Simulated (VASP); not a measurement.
# VO2 (P4_2/mnm) in VASP: notebook

Runs on VO2. Level: r2SCAN+U. Tasks: single point.

Program: VASP 6.6.1. These are calculated values, not measurements. Logs are shortened: lines on timing, memory, paths and dates and some standing lists are left out, and cuts for length are marked.

### Step 1. The cell of the first run

Symmetry: P4_2/mnm, No. 136, tetragonal system. The conventional cell has a = 4.517 Å, b = 4.517 Å, c = 2.872 Å, α = 90.00°, β = 90.00°, γ = 90.00°. Within 2.6 Å of O (site symmetry m2m) lie 3 V at 1.92 Å and 1 O at 2.56 Å. Within 2.5 Å of V (site symmetry mmm) lie 6 O at 1.92 Å.

### Step 2. Single point, r2SCAN+U, collinear spin, ferromagnetic start

Contents of POSCAR:

```
VO2
1.0
    4.5170000000      0.0000000000      0.0000000000
    0.0000000000      4.5170000000      0.0000000000
    0.0000000000      0.0000000000      2.8720000000
O V
4 2
Direct
    0.3000000000      0.3000000000      0.0000000000
    0.2000000000      0.8000000000      0.5000000000
    0.7000000000      0.7000000000      0.0000000000
    0.8000000000      0.2000000000      0.5000000000
    0.0000000000      0.0000000000      0.0000000000
    0.5000000000      0.5000000000      0.5000000000
```

Contents of INCAR.step1:

```
SYSTEM = VO2
PREC     = Accurate       ! precision mode
ENCUT    = 660            ! plane-wave cutoff, eV
ISMEAR   = -1             ! smearing method
SIGMA    = 0.03           ! smearing width, eV
LREAL    = .False.        ! projectors in reciprocal space
LASPH    = .True.         ! aspherical terms in the spheres
NELM     = 200            ! most SCF steps
ISPIN    = 2              ! spin polarisation
MAGMOM   = 0 0 0 0 0.92 0.92 ! initial moments
NUPDOWN  = 1.84           ! fixed moment
LMAXMIX  = 4              ! l up to which the mixer works
LDAU     = .True.         ! DFT+U
LDAUTYPE = 2            
LDAUL    = -1 2           ! shell
LDAUU    = 0 1.9          ! U, eV
LDAUJ    = 0 0          
NBANDS   = 38             ! bands
GGA      = PE             ! functional
ALGO     = Normal         ! electronic algorithm
EDIFF    = 1E-5           ! SCF threshold, eV
LWAVE    = .True.         ! write WAVECAR
LCHARG   = .False.        ! write CHGCAR
GGA_COMPAT= .False.
```

Contents of INCAR.step2:

```
SYSTEM = VO2
PREC     = Accurate       ! precision mode
ENCUT    = 660            ! plane-wave cutoff, eV
EDIFF    = 1E-6           ! SCF threshold, eV
ISMEAR   = -1             ! smearing method
SIGMA    = 0.03           ! smearing width, eV
LREAL    = .False.        ! projectors in reciprocal space
LASPH    = .True.         ! aspherical terms in the spheres
NELM     = 200            ! most SCF steps
ALGO     = Normal         ! electronic algorithm
ISIF     = 2              ! what is computed and relaxed
LWAVE    = .False.        ! write WAVECAR
LCHARG   = .False.        ! write CHGCAR
ISPIN    = 2              ! spin polarisation
MAGMOM   = 0 0 0 0 0.92 0.92 ! initial moments
LORBIT   = 11             ! projections on sites
NUPDOWN  = 1.84           ! fixed moment
LMAXMIX  = 4              ! l up to which the mixer works
LDAU     = .True.         ! DFT+U
LDAUTYPE = 2            
LDAUL    = -1 2           ! shell
LDAUU    = 0 1.9          ! U, eV
LDAUJ    = 0 0          
LDAUPRINT= 1            
METAGGA  = R2SCAN         ! meta-GGA
LMIXTAU  = .True.       
NBANDS   = 38             ! bands
ISTART   = 1            
GGA_COMPAT= .False.
```

Contents of KPOINTS:

```
regular mesh
0
Gamma
  4 4 6
  0 0 0
```

Potentials or basis: VASP PAW PBE potentials, release 64 (O, V_sv).

The run is started by

```console
$ cat potpaw_PBE.64/O/POTCAR potpaw_PBE.64/V_sv/POTCAR > POTCAR
$ cp INCAR.step1 INCAR
$ mpirun -np 1 vasp_std > vasp.out
$ cp INCAR.step2 INCAR
$ mpirun -np 1 vasp_std > vasp.out
```

OUTCAR:

```text
SYSTEM = VO2
   PREC = Accurate
   ENCUT = 660
   EDIFF = 1E-6
   ISMEAR = -1
   LREAL = .False.
   LASPH = .True.
   NELM = 200
   ISIF = 2
   ISPIN = 2
   LORBIT = 11
   NUPDOWN = 1.84
   METAGGA = R2SCAN
   ISTART = 1

 ion  position               nearest neighbor table
   1  0.300  0.300  0.000-   5 1.92   6 1.92   6 1.92
   2  0.200  0.800  0.500-   6 1.92   5 1.92   5 1.92
   3  0.700  0.700  0.000-   5 1.92   6 1.92   6 1.92
   4  0.800  0.200  0.500-   6 1.92   5 1.92   5 1.92
   5  0.000  0.000  0.000-   1 1.92   3 1.92   2 1.92   4 1.92   2 1.92   4 1.92
   6  0.500  0.500  0.500-   2 1.92   4 1.92   3 1.92   1 1.92   1 1.92   3 1.92

  LATTYP: Found a simple tetragonal cell.
 ALAT       =     4.5170000000
 C/A-ratio  =     0.6358202347

  Lattice vectors:

 A1 = (   4.5170000000,   0.0000000000,   0.0000000000)
 A2 = (   0.0000000000,   4.5170000000,   0.0000000000)
 A3 = (   0.0000000000,   0.0000000000,   2.8720000000)

Analysis of symmetry for initial positions (statically):
=====================================================================
 Subroutine PRICEL returns:
 Original cell was already a primitive cell.

 Routine SETGRP: Setting up the symmetry group for a
 simple tetragonal supercell.

 Subroutine GETGRP returns: Found 16 space group operations
 (whereof  8 operations were pure point group operations)
 out of a pool of 16 trial point group operations.

The static configuration has the point symmetry D_2h.
 The point group associated with its full space group is D_4h.

Analysis of symmetry for dynamics (positions and initial velocities):
=====================================================================
 Subroutine PRICEL returns:
 Original cell was already a primitive cell.

 Routine SETGRP: Setting up the symmetry group for a
 simple tetragonal supercell.

 Subroutine GETGRP returns: Found 16 space group operations
 (whereof  8 operations were pure point group operations)
 out of a pool of 16 trial point group operations.

The dynamic configuration has the point symmetry D_2h.
 The point group associated with its full space group is D_4h.

Analysis of structural, dynamic, and magnetic symmetry:
=====================================================================
 Subroutine PRICEL returns:
 Original cell was already a primitive cell.

 Routine SETGRP: Setting up the symmetry group for a
 simple tetragonal supercell.

 Subroutine GETGRP returns: Found 16 space group operations
 (whereof  8 operations were pure point group operations)
 out of a pool of 16 trial point group operations.

The overall configuration has the point symmetry D_2h.
 The point group associated with its full space group is D_4h.

 Subroutine INISYM returns: Found 16 space group operations
 (whereof  8 operations are pure point group operations),
 and found     1 'primitive' translations

----------------------------------------------------------------------------------------

                                     Primitive cell

  volume of cell :      58.5982

  direct lattice vectors                    reciprocal lattice vectors
     4.517000000  0.000000000  0.000000000     0.221385876  0.000000000  0.000000000
     0.000000000  4.517000000  0.000000000     0.000000000  0.221385876  0.000000000
     0.000000000  0.000000000  2.872000000     0.000000000  0.000000000  0.348189415

  length of vectors
     4.517000000  4.517000000  2.872000000     0.221385876  0.221385876  0.348189415

[... 155 lines left out ...]
  o =  0.1558  v =  0.0000  0.0000 -0.0000  0.0000 -1.0000  0.0000  0.0000  0.0000  0.0000  0.0000      0.0000  0.0000  0.0000  0.0000  0.0000  0.0000  0.0000  0.0000  0.0000  0.0000
  o =  0.2951  v =  0.0000  0.0000  0.0000  0.0000  0.0000 -0.8448 -0.0000  0.5350  0.0000 -0.0000      0.0000  0.0000  0.0000  0.0000  0.0000  0.0000  0.0000  0.0000  0.0000  0.0000
  o =  0.2978  v =  0.0000  0.0000  0.0000  0.0000  0.0000  0.0000 -0.7071 -0.0000  0.7071 -0.0000      0.0000  0.0000  0.0000  0.0000  0.0000  0.0000  0.0000  0.0000  0.0000  0.0000
  o =  0.3049  v =  0.0000  0.7071  0.0000 -0.7071  0.0000  0.0000  0.0000  0.0000  0.0000  0.0000      0.0000  0.0000  0.0000  0.0000  0.0000  0.0000  0.0000  0.0000  0.0000  0.0000
  o =  0.3788  v = -0.8641  0.0000  0.5033  0.0000 -0.0000  0.0000  0.0000  0.0000  0.0000  0.0000      0.0000  0.0000  0.0000  0.0000  0.0000  0.0000  0.0000  0.0000  0.0000  0.0000
  o =  0.8975  v = -0.5033 -0.0000 -0.8641  0.0000  0.0000  0.0000  0.0000  0.0000  0.0000  0.0000      0.0000  0.0000  0.0000  0.0000  0.0000  0.0000  0.0000  0.0000  0.0000  0.0000

atom =   6  type =  2  l = 2

 onsite density matrix

spin component  1

  0.5102  0.0000 -0.2256  0.0000  0.0000
  0.0000  0.2269  0.0000  0.0780  0.0000
 -0.2256  0.0000  0.7661  0.0000 -0.0000
  0.0000  0.0780  0.0000  0.2269  0.0000
  0.0000  0.0000 -0.0000  0.0000  0.1558

spin component  2

  0.2306  0.0000  0.1019  0.0000 -0.0000
  0.0000  0.2118  0.0000  0.0860  0.0000
  0.1019  0.0000  0.1342  0.0000 -0.0000
  0.0000  0.0860  0.0000  0.2118  0.0000
 -0.0000  0.0000 -0.0000  0.0000  0.1436

 occupancies and eigenvectors

  o =  0.0697  v =  0.0000  0.0000  0.0000  0.0000  0.0000  0.5350  0.0000 -0.8448 -0.0000 -0.0000      0.0000  0.0000  0.0000  0.0000  0.0000  0.0000  0.0000  0.0000  0.0000  0.0000
  o =  0.1258  v =  0.0000  0.0000  0.0000  0.0000  0.0000 -0.0000  0.7071  0.0000 -0.7071 -0.0000      0.0000  0.0000  0.0000  0.0000  0.0000  0.0000  0.0000  0.0000  0.0000  0.0000
  o =  0.1436  v =  0.0000  0.0000  0.0000  0.0000  0.0000 -0.0000 -0.0000  0.0000  0.0000 -1.0000      0.0000  0.0000  0.0000  0.0000  0.0000  0.0000  0.0000  0.0000  0.0000  0.0000
  o =  0.1490  v =  0.0000  0.7071  0.0000 -0.7071  0.0000  0.0000  0.0000  0.0000  0.0000  0.0000      0.0000  0.0000  0.0000  0.0000  0.0000  0.0000  0.0000  0.0000  0.0000  0.0000
  o =  0.1558  v =  0.0000 -0.0000  0.0000  0.0000  1.0000  0.0000  0.0000  0.0000  0.0000  0.0000      0.0000  0.0000  0.0000  0.0000  0.0000  0.0000  0.0000  0.0000  0.0000  0.0000
  o =  0.2951  v =  0.0000  0.0000  0.0000  0.0000  0.0000  0.8448  0.0000  0.5350  0.0000 -0.0000      0.0000  0.0000  0.0000  0.0000  0.0000  0.0000  0.0000  0.0000  0.0000  0.0000
  o =  0.2978  v =  0.0000  0.0000  0.0000  0.0000  0.0000 -0.0000  0.7071 -0.0000  0.7071  0.0000      0.0000  0.0000  0.0000  0.0000  0.0000  0.0000  0.0000  0.0000  0.0000  0.0000
  o =  0.3049  v =  0.0000  0.7071  0.0000  0.7071  0.0000  0.0000  0.0000  0.0000  0.0000  0.0000      0.0000  0.0000  0.0000  0.0000  0.0000  0.0000  0.0000  0.0000  0.0000  0.0000
  o =  0.3788  v = -0.8641 -0.0000 -0.5033  0.0000  0.0000  0.0000  0.0000  0.0000  0.0000  0.0000      0.0000  0.0000  0.0000  0.0000  0.0000  0.0000  0.0000  0.0000  0.0000  0.0000
  o =  0.8975  v = -0.5033  0.0000  0.8641  0.0000 -0.0000  0.0000  0.0000  0.0000  0.0000  0.0000      0.0000  0.0000  0.0000  0.0000  0.0000  0.0000  0.0000  0.0000  0.0000  0.0000

 number of electron      49.9999979 magnetization       1.8399995

 Free energy of the ion-electron system (eV)
  ---------------------------------------------------
  ext. energy  EPLUGINS =         0.00000000
  ---------------------------------------------------
  free energy    TOTEN  =       -64.77988879 eV

  energy without entropy =      -64.77212855  energy(sigma->0) =      -64.77600867

 E-fermi :   7.0679     XC(G=0): -12.6040

 val. band max:        6.9037903738   @ k =   0.5000   0.0000   0.5000
 cond. band min:       5.4795466258   @ k =   0.2500   0.2500   0.3333
 fundamental gap:     -1.4242437480
 Fermi energy:         5.4711371224

 spin component 1

 k-point     1 :       0.0000    0.0000    0.0000
  band No.  band energies     occupation
      1     -62.7213      1.00000
      2     -62.7110      1.00000
      3     -35.5417      1.00000
      4     -35.5417      1.00000
      5     -35.3201      1.00000
      6     -35.3201      1.00000
[... 949 lines left out ...]
     36      17.5062      0.00000
     37      19.6492      0.00000
 Fermi energy:         7.0679230896

 spin component 2

 k-point     1 :       0.0000    0.0000    0.0000
  band No.  band energies     occupation
      1     -61.5087      1.00000
      2     -61.4976      1.00000
      3     -34.9652      1.00000
      4     -34.9652      1.00000
      5     -33.7626      1.00000
      6     -33.7626      1.00000
[... 949 lines left out ...]
     36      17.5748      0.00000
     37      20.0126      0.00000
 [bands above 37 left out]

------------------------ aborting loop because EDIFF is reached ----------------------------------------

  FORCE on cell =-STRESS in cart. coord.  units (eV):
  Direction    XX          YY          ZZ          XY          YZ          ZX
  --------------------------------------------------------------------------------------
  -------------------------------------------------------------------------------------
  Total        0.5282766      0.5282766      5.7295603      0.0000000      0.0000000      0.0000000
  in kB       14.4439943     14.4439943    156.6560825      0.0000000      0.0000000      0.0000000
  external PRESSURE =      61.8480237 kB  Pullay stress =       0.0000000 kB

 VOLUME and BASIS-vectors are now :
 -----------------------------------------------------------------------------
  energy-cutoff  :      660.00
  volume of cell :       58.60
      direct lattice vectors                 reciprocal lattice vectors
     4.517000000  0.000000000  0.000000000     0.221385876  0.000000000  0.000000000
     0.000000000  4.517000000  0.000000000     0.000000000  0.221385876  0.000000000
     0.000000000  0.000000000  2.872000000     0.000000000  0.000000000  0.348189415

 POSITION                                       TOTAL-FORCE (eV/Angst)
 -----------------------------------------------------------------------------------
      1.35510      1.35510      0.00000        -0.195418     -0.195418      0.000000
      0.90340      3.61360      1.43600         0.195418     -0.195418      0.000000
      3.16190      3.16190      0.00000         0.195418      0.195418      0.000000
      3.61360      0.90340      1.43600        -0.195418      0.195418     -0.000000
      0.00000      0.00000      0.00000         0.000000      0.000000     -0.000000
      2.25850      2.25850      1.43600         0.000000      0.000000     -0.000000
 -----------------------------------------------------------------------------------
    total drift:                               -0.000000      0.000000     -0.000000

  FREE ENERGIE OF THE ION-ELECTRON SYSTEM (eV)
  ---------------------------------------------------
  free  energy   TOTEN  =       -64.7798887876 eV

  energy  without entropy=      -64.7721285451  energy(sigma->0) =      -64.77600867

 total charge

# of ion       s       p       d       tot
------------------------------------------
    1        1.573   3.537   0.000   5.110
    2        1.573   3.537   0.000   5.110
    3        1.573   3.537   0.000   5.110
    4        1.573   3.537   0.000   5.110
    5        2.285   6.348   2.784  11.417
    6        2.285   6.348   2.784  11.417
--------------------------------------------------
tot         10.862  26.845   5.567  43.273

 magnetization (x)

# of ion       s       p       d       tot
------------------------------------------
    1       -0.001  -0.038   0.000  -0.039
    2       -0.001  -0.038   0.000  -0.039
    3       -0.001  -0.038   0.000  -0.039
    4       -0.001  -0.038   0.000  -0.039
    5        0.014   0.012   0.952   0.978
    6        0.014   0.012   0.952   0.978
--------------------------------------------------
tot          0.023  -0.129   1.905   1.799
```

Run time: 6.1 min. Hardware: 1 thread of Oxide Virtual Turin-like, shared host; peak memory 0.27 GiB.

What came out:

```yaml
Free_energy: -64.7799 eV
Pressure: 6.2 GPa
Largest_force: 0.276 eV/Å
Net_moment: 1.84 μB per cell
Site_moments: O -0.04; V +0.98 μB
Valence_electrons_inside_the_program's_atomic_spheres: O 5.11; V 11.42
```

Forces on the atoms (eV/Å):
```
O   -0.195 -0.195  0.000
O    0.195 -0.195  0.000
O    0.195  0.195  0.000
O   -0.195  0.195  0.000
V    0.000  0.000  0.000
V    0.000  0.000  0.000
```

Stress tensor (GPa, compression positive):
```
 1.44  0.00  0.00
 0.00  1.44  0.00
 0.00  0.00 15.67
```

Eigenvalues of the final occupation matrices:
| site | spin | trace | eigenvalues |
| --- | --- | --- | --- |
| site 5 d | 1 | 1.89 | 0.15 0.16 0.30 0.38 0.90 |
| site 5 d | 2 | 0.93 | 0.07 0.13 0.14 0.30 0.30 |
| site 6 d | 1 | 1.89 | 0.15 0.16 0.30 0.38 0.90 |
| site 6 d | 2 | 0.93 | 0.07 0.13 0.14 0.30 0.30 |

Caveat: the k points lie up to 0.36 Å⁻¹ apart; the PAW data sets were made with another functional, which shifts forces and pressure a little; the total moment is fixed, so each spin has its own Fermi level and the state may be an excited one. The state reached can hang on the start; a lower one may exist.

### Step 3. Single point, r2SCAN+U, collinear spin, ferromagnetic start

POSCAR is that of step 2.

Contents of INCAR.step1:

```
SYSTEM = VO2
PREC = Accurate ; ENCUT = 660
ISMEAR = -1 ; SIGMA = 0.03
LREAL = .FALSE. ; LASPH = .TRUE.
NELM = 200 ; ISPIN = 2
MAGMOM = 0 0 0 0 1.285 1.285 ; NUPDOWN = 2.57
LMAXMIX = 4 ; LDAU = .TRUE.
LDAUTYPE = 2 ; LDAUL = -1 2
LDAUU = 0 1.9 ; LDAUJ = 0 0
NBANDS = 38 ; GGA = PE
ALGO = Normal ; EDIFF = 1E-5
LWAVE = .TRUE. ; LCHARG = .FALSE.
GGA_COMPAT = .FALSE.
```

Contents of INCAR.step2:

```
SYSTEM = VO2
PREC = Accurate ; ENCUT = 660
EDIFF = 1E-6 ; ISMEAR = -1
SIGMA = 0.03 ; LREAL = .FALSE.
LASPH = .TRUE. ; NELM = 200
ALGO = Normal ; ISIF = 2
LWAVE = .FALSE. ; LCHARG = .TRUE.
ISPIN = 2 ; MAGMOM = 0 0 0 0 1.285 1.285
LORBIT = 11 ; NUPDOWN = 2.57
LMAXMIX = 4 ; LDAU = .TRUE.
LDAUTYPE = 2 ; LDAUL = -1 2
LDAUU = 0 1.9 ; LDAUJ = 0 0
LDAUPRINT = 1 ; METAGGA = R2SCAN
LMIXTAU = .TRUE. ; LELF = .TRUE.
LVHAR = .TRUE. ; NBANDS = 38
ISTART = 1 ; GGA_COMPAT = .FALSE.
```

Contents of KPOINTS:

```
Automatic mesh
0
G
  4 4 6
  0 0 0
```

Potentials or basis: VASP PAW PBE potentials, release 64 (O, V_sv).

The run is started by

```console
$ cat potpaw_PBE.64/O/POTCAR potpaw_PBE.64/V_sv/POTCAR > POTCAR
$ cp INCAR.step1 INCAR
$ mpirun -np 1 vasp_std > vasp.out
$ cp INCAR.step2 INCAR
$ mpirun -np 1 vasp_std > vasp.out
```

Wall time 12 min (1 thread of Oxide Virtual Turin-like, shared host); peak memory 0.27 GiB.

The run converged. Its results:

* Free energy: -63.9657 eV
* Pressure: 7.1 GPa
* Largest force: 0.546 eV/Å
* Net moment: 2.57 μB per cell
* Site moments: O -0.01; V +1.24 μB
* Valence electrons inside the program's atomic spheres: O 5.09; V 11.45

Forces in eV/Å, atoms in the order of the input:
```
O   -0.386 -0.386  0.000
O    0.386 -0.386  0.000
O    0.386  0.386  0.000
O   -0.386  0.386  0.000
V    0.000  0.000  0.000
V    0.000  0.000  0.000
```

Stress tensor (GPa, compression positive):
```
5.91 0.00 0.00
0.00 5.91 0.00
0.00 0.00 9.34
```

Eigenvalues of the final occupation matrices:
| site | spin | trace | eigenvalues |
| --- | --- | --- | --- |
| site 5 d | 1 | 2.04 | 0.22 0.32 0.32 0.53 0.65 |
| site 5 d | 2 | 0.83 | 0.07 0.09 0.10 0.28 0.29 |
| site 6 d | 1 | 2.04 | 0.22 0.32 0.32 0.53 0.65 |
| site 6 d | 2 | 0.83 | 0.07 0.09 0.10 0.28 0.29 |

Caveat: the k points lie up to 0.36 Å⁻¹ apart; the PAW data sets were made with another functional, which shifts forces and pressure a little; the total moment is fixed, so each spin has its own Fermi level and the state may be an excited one. The state reached can hang on the start; a lower one may exist.
